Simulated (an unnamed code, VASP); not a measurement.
**AlGa3N4: VASP beside the unnamed code**

Contents of INCAR:

```
PREC = Accurate
ENCUT = 520
EDIFF = 1E-6
ISMEAR = 0
SIGMA = 0.05
LREAL = F
LASPH = T
NELM = 60
ALGO = Normal
ISIF = 2
LWAVE = F
LCHARG = T
GGA = CA
LELF = T
LVHAR = T
NBANDS = 41
```

KPOINTS

```
regular mesh
0
Gamma
  6 6 6
```

Contents of POSCAR:

```
AlGa3N4
1.0
    4.4267521656      0.0000000000      0.0000000000
    0.0000000000      4.4267521656      0.0000000000
    0.0000000000      0.0000000000      4.4267521656
Al Ga N
1 3 4
Direct
    0.0000000000      0.0000000000      0.0000000000
    0.5000000000      0.5000000000      0.0000000000
    0.5000000000      0.0000000000      0.5000000000
    0.0000000000      0.5000000000      0.5000000000
    0.7548078379      0.7548078379      0.2451921621
    0.7548078379      0.2451921621      0.7548078379
    0.2451921621      0.7548078379      0.7548078379
    0.2451921621      0.2451921621      0.2451921621
```

Input for the unnamed code:

```yaml
crystal:
  lattice:
    - [4.4267521656, 0.0, 0.0]
    - [0.0, 4.4267521656, 0.0]
    - [0.0, 0.0, 4.4267521656]
  atoms:
    - { symbol: Al, position: [0.0, 0.0, 0.0] }
    - { symbol: Ga, position: [0.5, 0.5, 0.0] }
    - { symbol: Ga, position: [0.5, 0.0, 0.5] }
    - { symbol: Ga, position: [0.0, 0.5, 0.5] }
    - { symbol: "N", position: [0.7548078379, 0.7548078379, 0.2451921621] }
    - { symbol: "N", position: [0.7548078379, 0.2451921621, 0.7548078379] }
    - { symbol: "N", position: [0.2451921621, 0.7548078379, 0.7548078379] }
    - { symbol: "N", position: [0.2451921621, 0.2451921621, 0.2451921621] }
basis:
  ecutwfc: 520.0
kpoints:
  mp_grid: { grid: [6, 6, 6] }
hamiltonian:
  xc: lda
  pseudopotentials: { kind: paw, paw: { folder: soft_1 } }
scf:
  occupations: { method: gaussian, width: 0.05 }
output:
  forces: true
  stress: true
  eigenvalues: true
  write_density: true
  write_potential: true
  elf: true
  volumetric_format: npy
```

Alike in both runs: task single point; functional LDA; k mesh 6 × 6 × 6; occupations gaussian, width 0.05 eV; no spin polarisation.

```csv
,VASP,unnamed code
version,VASP 6.6.1,unnamed code
potentials or method,"VASP PAW LDA potentials, release 64 (Al, Ga_d, N), cutoff 520 eV","scalar-relativistic, plane waves, PAW"
valence electrons in the cell,62,62
```

|  | VASP | unnamed code | unnamed code less VASP |
| --- | --- | --- | --- |
| gap on the k mesh at the Fermi level (eV) | 2.57 | 2.56 | -0.009 |
| least direct gap on the mesh (eV) | 2.57 | 2.56 | -0.009 |
| pressure (GPa) | 1.1 | 0.0 | -1.08 |
| rms of the force components (eV/Å) | 0.013 | 0.001 | -0.0122 |

LDA's correlation is that of Perdew and Zunger in VASP and of Perdew and Wang (1992) in the unnamed code. Atom by atom the forces differ by 0.012 eV/Å (rms over components).

Cost of the runs:

- unnamed code: 5.5 s of wall time on 2 threads of an Arm Neoverse V2, started by `dft run input.yaml --threads 2 --pin off --max-ram 4096MiB --backend cpu --events-out ev --progress --plain --runs-dir out`.

Each run was timed once on a shared host, so it is rough. A time includes anything else that the run computed. The unnamed code was a development build. These times show the scale of the cost.
